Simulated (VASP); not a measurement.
# AlCu6 (Fm-3m) in VASP: further runs

The runs below take AlCu6 through single point, with PBE.

Program: VASP 6.6.1. These are calculated values, not measurements. Logs are shortened: lines on timing, memory, paths and dates and some standing lists are left out, and cuts for length are marked.

### 1 The cell of the first run

Symmetry: Fm-3m, No. 225, cubic system. The conventional cell has a = 7.223 Å, b = 7.223 Å, c = 7.223 Å, α = 90.00°, β = 90.00°, γ = 90.00°. Al (site symmetry m-3m) has 12 Cu at 2.55 Å within 3.4 Å. Within 3.4 Å of Cu (site symmetry mmm) lie 8 Cu at 2.55 Å and 2 Al at 2.55 Å.

The cell was generated, and may not be a known phase.

### 2 Single point, PBE

Input file INCAR:

```
SYSTEM = AlCu6
ALGO = Normal
EDIFF = 1E-6
ENCUT = 600
GGA = PE
GGA_COMPAT = .False.
ISIF = 2
ISMEAR = 0
LASPH = .True.
LCHARG = .True.
LELF = .True.
LREAL = .False.
LVHAR = .True.
LWAVE = .False.
NBANDS = 44
NELM = 120
PREC = Accurate
SIGMA = 0.2
```

Input file KPOINTS:

```
k-points
0
Gamma
  4 4 4
  0 0 0
```

Input file POSCAR:

```
AlCu6
1.0
    0.0000000000      3.6113481274      3.6113481274
    3.6113481274      0.0000000000      3.6113481274
    3.6113481274      3.6113481274      0.0000000000
Al Cu
1 6
Direct
    0.7500000000      0.7500000000      0.7500000000
    0.7499906103      0.2500093897      0.2500093897
    0.2500093897      0.7499906103      0.7499906103
    0.2500093897      0.7499906103      0.2500093897
    0.7499906103      0.2500093897      0.7499906103
    0.2500093897      0.2500093897      0.7499906103
    0.7499906103      0.7499906103      0.2500093897
```

Potentials or basis: VASP PAW PBE potentials, release 64 (Al, Cu).

Started as:

```
> cat potpaw_PBE.64/Al/POTCAR potpaw_PBE.64/Cu/POTCAR > POTCAR
> mpirun -np 1 vasp_std > vasp.out
```

OUTCAR:

```text
SYSTEM = AlCu6
   EDIFF = 1E-6
   ENCUT = 600
   GGA = PE
   ISIF = 2
   ISMEAR = 0
   LASPH = .True.
   LREAL = .False.
   NELM = 120
   PREC = Accurate

 ion  position               nearest neighbor table
   1  0.750  0.750  0.750-   3 2.55   4 2.55   6 2.55   2 2.55   5 2.55   6 2.55   2 2.55   4 2.55
                             7 2.55   3 2.55   5 2.55   7 2.55
   2  0.750  0.250  0.250-   4 2.55   5 2.55   6 2.55   7 2.55   1 2.55   1 2.55   6 2.55   5 2.55
                             4 2.55   7 2.55
   3  0.250  0.750  0.750-   4 2.55   5 2.55   6 2.55   7 2.55   1 2.55   1 2.55   6 2.55   5 2.55
                             7 2.55   4 2.55
   4  0.250  0.750  0.250-   2 2.55   3 2.55   6 2.55   7 2.55   1 2.55   1 2.55   3 2.55   2 2.55
                             6 2.55   7 2.55
   5  0.750  0.250  0.750-   2 2.55   3 2.55   6 2.55   7 2.55   1 2.55   1 2.55   6 2.55   3 2.55
                             7 2.55   2 2.55
   6  0.250  0.250  0.750-   2 2.55   3 2.55   4 2.55   5 2.55   1 2.55   1 2.55   3 2.55   2 2.55
                             4 2.55   5 2.55
   7  0.750  0.750  0.250-   2 2.55   3 2.55   4 2.55   5 2.55   1 2.55   1 2.55   2 2.55   5 2.55
                             4 2.55   3 2.55

  LATTYP: Found a face centered cubic cell.
 ALAT       =     7.2226962548

  Lattice vectors:

 A1 = (   0.0000000000,   3.6113481274,   3.6113481274)
 A2 = (   3.6113481274,   0.0000000000,   3.6113481274)
 A3 = (   3.6113481274,   3.6113481274,   0.0000000000)

Analysis of symmetry for initial positions (statically):
=====================================================================
 Subroutine PRICEL returns:
 Original cell was already a primitive cell.

 Routine SETGRP: Setting up the symmetry group for a
 face centered cubic supercell.

 Subroutine GETGRP returns: Found 24 space group operations
 (whereof 24 operations were pure point group operations)
 out of a pool of 48 trial point group operations.

The static configuration has the point symmetry T_d .

Analysis of symmetry for dynamics (positions and initial velocities):
=====================================================================
 Subroutine PRICEL returns:
 Original cell was already a primitive cell.

 Routine SETGRP: Setting up the symmetry group for a
 face centered cubic supercell.

 Subroutine GETGRP returns: Found 24 space group operations
 (whereof 24 operations were pure point group operations)
 out of a pool of 48 trial point group operations.

The dynamic configuration has the point symmetry T_d .

 Subroutine INISYM returns: Found 24 space group operations
 (whereof 24 operations are pure point group operations),
 and found     1 'primitive' translations

----------------------------------------------------------------------------------------

                                     Primitive cell

  volume of cell :      94.1972

  direct lattice vectors                    reciprocal lattice vectors
     0.000000000  3.611348127  3.611348127    -0.138452451  0.138452451  0.138452451
     3.611348127  0.000000000  3.611348127     0.138452451 -0.138452451  0.138452451
     3.611348127  3.611348127  0.000000000     0.138452451  0.138452451 -0.138452451

  length of vectors
     5.107217500  5.107217500  5.107217500     0.239806680  0.239806680  0.239806680

  position of ions in fractional coordinates (direct lattice)
     0.750000000  0.750000000  0.750000000
     0.749990610  0.250009390  0.250009390
     0.250009390  0.749990610  0.749990610
     0.250009390  0.749990610  0.250009390
     0.749990610  0.250009390  0.749990610
     0.250009390  0.250009390  0.749990610
     0.749990610  0.749990610  0.250009390

  ion indices of the primitive-cell ions
   primitive index   ion index
                 1           1
                 2           2
                 3           3
                 4           4
                 5           5
                 6           6
                 7           7

----------------------------------------------------------------------------------------

 KPOINTS: k-points

Automatic generation of k-mesh.
 Grid dimensions read from file:
 generate k-points for:    4    4    4

 Generating k-lattice:

  Cartesian coordinates                     Fractional coordinates (reciprocal lattice)
    -0.034613113  0.034613113  0.034613113     0.250000000  0.000000000  0.000000000
     0.034613113 -0.034613113  0.034613113     0.000000000  0.250000000  0.000000000
     0.034613113  0.034613113 -0.034613113     0.000000000  0.000000000  0.250000000

  Length of vectors
     0.059951670  0.059951670  0.059951670

  Shift w.r.t. Gamma in fractional coordinates (k-lattice)
     0.000000000  0.000000000  0.000000000

 Subroutine IBZKPT returns following result:
 ===========================================

 Found      8 irreducible k-points:

 Following reciprocal coordinates:
            Coordinates               Weight
  0.000000  0.000000  0.000000      1.000000
  0.250000  0.000000  0.000000      8.000000
  0.500000  0.000000  0.000000      4.000000
  0.250000  0.250000  0.000000      6.000000
  0.500000  0.250000  0.000000     24.000000
 -0.250000  0.250000  0.000000     12.000000
  0.500000  0.500000  0.000000      3.000000
 -0.250000  0.500000  0.250000      6.000000
   k-points           NKPTS =      8   k-points in BZ     NKDIM =      8   number of bands    NBANDS=     44
   number of dos      NEDOS =    301   number of ions     NIONS =      7
   total plane-waves  NPLWV =  74088
   dimension x,y,z NGX =    42 NGY =   42 NGZ =   42
   dimension x,y,z NGXF=    84 NGYF=   84 NGZF=   84
   ions per type =               1   6
   NGX,Y,Z   is equivalent  to a cutoff of  13.67, 13.67, 13.67 a.u.
   NGXF,Y,Z  is equivalent  to a cutoff of  27.34, 27.34, 27.34 a.u.
 SYSTEM =  AlCu6
   PREC   = accura    normal or accurate (medium, high low for compatibility)
   ISTART =      0    job   : 0-new  1-cont  2-samecut
   ICHARG =      2    charge: 1-file 2-atom 10-const
   ISPIN  =      1    spin polarized calculation?
   LNONCOLLINEAR =      F non collinear calculations
   LSORBIT =      F    spin-orbit coupling
   LASPH  =      T    aspherical Exc in radial PAW
   ENCUT  =  600.0 eV  44.10 Ry    6.64 a.u.  10.20 10.20 10.20*2*pi/ulx,y,z
   NELM   =    120;   NELMIN=  2; NELMDL= -5     # of ELM steps
   EDIFF  = 0.1E-05   stopping-criterion for ELM
   LREAL  =      F    real-space projection
   EDIFFG = 0.1E-04   stopping-criterion for IOM
   NSW    =      0    number of steps for IOM
   IBRION =     -1    ionic relax: 0-MD 1-quasi-New 2-CG
   NFREE  =      0    steps in history (QN), initial steepest desc. (CG)
   ISIF   =      2    stress and relaxation
   ISYM   =      2    0-nonsym 1-usesym 2-fastsym
   POTIM  = 0.5000    time-step for ionic-motion
   TEBEG  =    0.0;   TEEND  =   0.0 temperature during run
   PSTRESS=    0.0 pullay stress
   NELECT =      69.0000    total number of electrons
   NUPDOWN=      -1.0000    fix difference up-down
   EMIN   =  10.00;   EMAX   =-10.00  energy-range for DOS
   EFERMI =   0.00;   METHOD = LEGACY
   ISMEAR =     0;   SIGMA  =   0.20  broadening in eV -4-tet -1-fermi 0-gaus
   EFERMI_NEDOS =   21; number of points for ismear=-14 and -15
   IALGO  =     38    algorithm
   IMIX   =      4    mixing-type and parameters
     AMIX     =   0.40;   BMIX     =  1.00
     AMIX_MAG =   1.60;   BMIX_MAG =  1.00
  volume/ion in A,a.u.               =      13.46        90.81
  Fermi-wavevector in a.u.,A,eV,Ry     =   1.475747  2.788757 29.631156  2.177829
  Thomas-Fermi vector in A             =   2.590358
   LORBIT       =      0    0 simple, 1 ext, 2 COOP (PROOUT), +10 PAW based schemes
   GGA     = PE    functional components
   LHFCALC =     F    Hartree Fock is set to
   AEXX    =    0.0000 exact exchange contribution
   IVDW    =     0    specifies the selected vdW correction
   LEPSILON=     F    determine dielectric tensor
   LRPA    =     F    only Hartree local field effects (RPA)
 non-spin polarized calculation
 Gauss-broadening in eV      SIGMA  =   0.20
  energy-cutoff  :      600.00
  volume of cell :       94.20
 maximum number of plane-waves:      3156
 NGX is ok and might be reduce to    42

 number of electron      68.9999995 magnetization

 Free energy of the ion-electron system (eV)
  ---------------------------------------------------
  ext. energy  EPLUGINS =         0.00000000
  ---------------------------------------------------
  free energy    TOTEN  =       -26.00777049 eV

  energy without entropy =      -25.91327694  energy(sigma->0) =      -25.96052372

 E-fermi :   6.4437     XC(G=0): -11.7224

 val. band max:        6.3465134366   @ k =   0.5000   0.2500   0.0000
 cond. band min:       6.4961355272   @ k =  -0.2500   0.2500   0.0000
 fundamental gap:      0.1496220906
 Fermi energy:         6.4437114245

 k-point     1 :       0.0000    0.0000    0.0000
  band No.  band energies     occupation
      1      -2.7939      2.00000
      2       1.3414      2.00000
      3       2.0503      2.00000
      4       2.0503      2.00000
      5       2.0503      2.00000
      6       2.4450      2.00000
[... 36 lines left out ...]
     43      12.5462      0.00000
     44      12.5462      0.00000

 k-point     2 :       0.2500    0.0000    0.0000
  band No.  band energies     occupation
      1      -2.2799      2.00000
      2       1.2533      2.00000
      3       1.7281      2.00000
      4       2.2497      2.00000
      5       2.2497      2.00000
      6       2.6036      2.00000
[... 36 lines left out ...]
     43      14.4029      0.00000
     44      14.4029      0.00000

 k-point     3 :       0.5000    0.0000    0.0000
  band No.  band energies     occupation
      1      -1.2583      2.00000
      2      -0.0303      2.00000
      3       1.9914      2.00000
      4       2.5070      2.00000
      5       2.5070      2.00000
      6       2.5629      2.00000
[... 36 lines left out ...]
     43      13.1366      0.00000
     44      13.4070      0.00000

 k-point     4 :       0.2500    0.2500    0.0000
  band No.  band energies     occupation
      1      -2.1049      2.00000
      2       1.3908      2.00000
      3       1.9413      2.00000
      4       1.9413      2.00000
      5       2.2347      2.00000
      6       2.2939      2.00000
[... 36 lines left out ...]
     43      12.7691      0.00000
     44      14.4835      0.00000

 k-point     5 :       0.5000    0.2500    0.0000
  band No.  band energies     occupation
      1      -1.0745      2.00000
      2       0.5182      2.00000
      3       1.4026      2.00000
      4       2.0170      2.00000
      5       2.3526      2.00000
      6       2.5793      2.00000
[... 36 lines left out ...]
     43      13.9895      0.00000
     44      15.7985      0.00000

 k-point     6 :      -0.2500    0.2500    0.0000
  band No.  band energies     occupation
      1      -1.4895      2.00000
      2       1.0673      2.00000
      3       1.1432      2.00000
      4       2.1340      2.00000
      5       2.3318      2.00000
      6       2.7163      2.00000
[... 36 lines left out ...]
     43      14.7519      0.00000
     44      15.1585      0.00000

 k-point     7 :       0.5000    0.5000    0.0000
  band No.  band energies     occupation
      1      -0.4703      2.00000
      2       0.0107      2.00000
      3       1.7393      2.00000
      4       1.7393      2.00000
      5       2.3593      2.00000
      6       2.5802      2.00000
[... 36 lines left out ...]
     43      14.8899      0.00000
     44      15.3266      0.00000

 k-point     8 :      -0.2500    0.5000    0.2500
  band No.  band energies     occupation
      1      -0.4158      2.00000
      2       0.6424      2.00000
      3       0.6428      2.00000
      4       1.5951      2.00000
      5       2.5700      2.00000
      6       2.5704      2.00000
[... 36 lines left out ...]
     43      14.3062      0.00000
     44      15.6840      0.00000

------------------------ aborting loop because EDIFF is reached ----------------------------------------

  FORCE on cell =-STRESS in cart. coord.  units (eV):
  Direction    XX          YY          ZZ          XY          YZ          ZX
  --------------------------------------------------------------------------------------
  -------------------------------------------------------------------------------------
  Total        0.3136479      0.3136479      0.3136479      0.0000000      0.0000000     -0.0000000
  in kB        5.3347608      5.3347608      5.3347608      0.0000000      0.0000000     -0.0000000
  external PRESSURE =       5.3347608 kB  Pullay stress =       0.0000000 kB

 VOLUME and BASIS-vectors are now :
 -----------------------------------------------------------------------------
  energy-cutoff  :      600.00
  volume of cell :       94.20
      direct lattice vectors                 reciprocal lattice vectors
     0.000000000  3.611348127  3.611348127    -0.138452451  0.138452451  0.138452451
     3.611348127  0.000000000  3.611348127     0.138452451 -0.138452451  0.138452451
     3.611348127  3.611348127  0.000000000     0.138452451  0.138452451 -0.138452451

 POSITION                                       TOTAL-FORCE (eV/Angst)
 -----------------------------------------------------------------------------------
      5.41702      5.41702      5.41702        -0.000000     -0.000000     -0.000000
      1.80574      3.61135      3.61135        -0.001022      0.000000     -0.000000
      5.41695      3.61135      3.61135         0.001022      0.000000     -0.000000
      3.61135      1.80574      3.61135        -0.000000     -0.001022     -0.000000
      3.61135      5.41695      3.61135        -0.000000      0.001022     -0.000000
      3.61135      3.61135      1.80574        -0.000000      0.000000     -0.001022
      3.61135      3.61135      5.41695        -0.000000      0.000000      0.001022
 -----------------------------------------------------------------------------------
    total drift:                                0.000000      0.000000     -0.000000

  FREE ENERGIE OF THE ION-ELECTRON SYSTEM (eV)
  ---------------------------------------------------
  free  energy   TOTEN  =       -26.0077704911 eV

  energy  without entropy=      -25.9132769447  energy(sigma->0) =      -25.96052372
```

It took 66 s on 1 thread of Intel Xeon 8481C, shared host; peak memory 0.26 GiB.

Results:

| Property | Result |
| --- | --- |
| Free energy | -26.0078 eV |
| Pressure | 0.5 GPa |
| Band gap on the k mesh | zero (an odd number of electrons rules out a gap without spin polarisation) |

Levels at points of the mesh, in eV from the Fermi level:
| k point | band 33 | band 34 | band 35 | band 36 | band 37 | band 38 |
| --- | --- | --- | --- | --- | --- | --- |
| (0.00, 0.00, 0.00) | -1.34 | -1.34 | -0.76 | 2.66 | 2.66 | 2.66 |
| (0.50, 0.00, 0.00) | -0.30 | 0.22 | 0.22 | 1.55 | 1.55 | 1.56 |
| (0.50, 0.50, 0.00) | -1.35 | -0.77 | -0.17 | -0.17 | 5.19 | 5.19 |

Caveat: the k points lie up to 0.38 Å⁻¹ apart, too coarse for converged energies and pressures of a metal.

[end of part 1 of 2]

The gap in the log of VASP goes by the Fermi energy; the results here count the filled bands.